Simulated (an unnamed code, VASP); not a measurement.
**Two plane-wave programs on RbBr**

POSCAR

```
RbBr
1.0
    0.0000000000      3.4608261073      3.4608261073
    3.4608261073      0.0000000000      3.4608261073
    3.4608261073      3.4608261073      0.0000000000
Rb Br
1 1
Direct
    0.0000000000      0.0000000000      0.0000000000
    0.5000000000      0.5000000000      0.5000000000
```

The input INCAR.step1:

```
ALGO = Normal
EDIFF = 1E-5
ENCUT = 520
GGA = PE
ISIF = 2
ISMEAR = 0
LASPH = True
LCHARG = False
LREAL = False
LWAVE = True
NBANDS = 15
NELM = 80
PREC = Accurate
SIGMA = 0.01
```

Contents of INCAR.step2:

```
ALGO = Normal
EDIFF = 1E-6
ENCUT = 520
GGA = PE
HFSCREEN = 0.2079
ISIF = 2
ISMEAR = 0
ISTART = 1
LASPH = True
LCHARG = False
LHFCALC = True
LREAL = False
LWAVE = False
NBANDS = 15
NELM = 80
PREC = Accurate
PRECFOCK = Normal
SIGMA = 0.01
```

File KPOINTS:

```
k-points
0
Gamma
  4 4 4
```

Input for the unnamed code:

```yaml
crystal:
  lattice:
    - [0.0, 3.4608261073, 3.4608261073]
    - [3.4608261073, 0.0, 3.4608261073]
    - [3.4608261073, 3.4608261073, 0.0]
  atoms:
    - { symbol: Rb, position: [0.0, 0.0, 0.0] }
    - { symbol: Br, position: [0.5, 0.5, 0.5] }
kpoints:
  mp_grid: { grid: [4, 4, 4] }
  band_path:
    path:
      - [0.0, 0.0, 0.0]
      - [0.5, 0.0, 0.5]
      - [0.625, 0.25, 0.625]
      - [0.375, 0.375, 0.75]
      - [0.5, 0.5, 0.5]
      - [0.5, 0.25, 0.75]
    npoints: 1
hamiltonian:
  xc: hse06
scf:
  occupations: { method: fixed }
  n_extra_bands: 4
output:
  forces: true
  stress: true
  eigenvalues: true
  write_density: true
  write_potential: true
  elf: true
  volumetric_format: npy
```

Alike in both runs: task single point; functional HSE06; k mesh 4 × 4 × 4; no spin polarisation.

|  | VASP | unnamed code |
| --- | --- | --- |
| version | VASP 6.6.1 | unnamed code |
| potentials or method | VASP PAW PBE potentials, release 64 (Rb_sv, Br) | plane waves, PAW |
| plane-wave cutoff (eV) | 520 | 420 |
| occupations | gaussian, width 0.01 eV | fixed |
| valence electrons in the cell | 16 | 16 |

|  | VASP | unnamed code | unnamed code less VASP |
| --- | --- | --- | --- |
| gap on the k mesh at the Fermi level (eV) | 5.44 | 5.44 | +0.001 |
| pressure (GPa) | 0.3 | 0.3 | 0.00 |

The unnamed code's warnings: stress exchange threshold loose, stress scf threshold loose.

Run times:

- unnamed code: 9.6 s of wall time on 4 threads of an Arm Neoverse V2, started by `dft run input.yaml --threads 4 --pin off --max-ram 4608MiB --backend cpu --events-out ev --progress --plain --runs-dir out`.

Each time is that of a single run on a shared host, so it is rough. A run may also have computed things that aren't shown. The unnamed code was a development build.
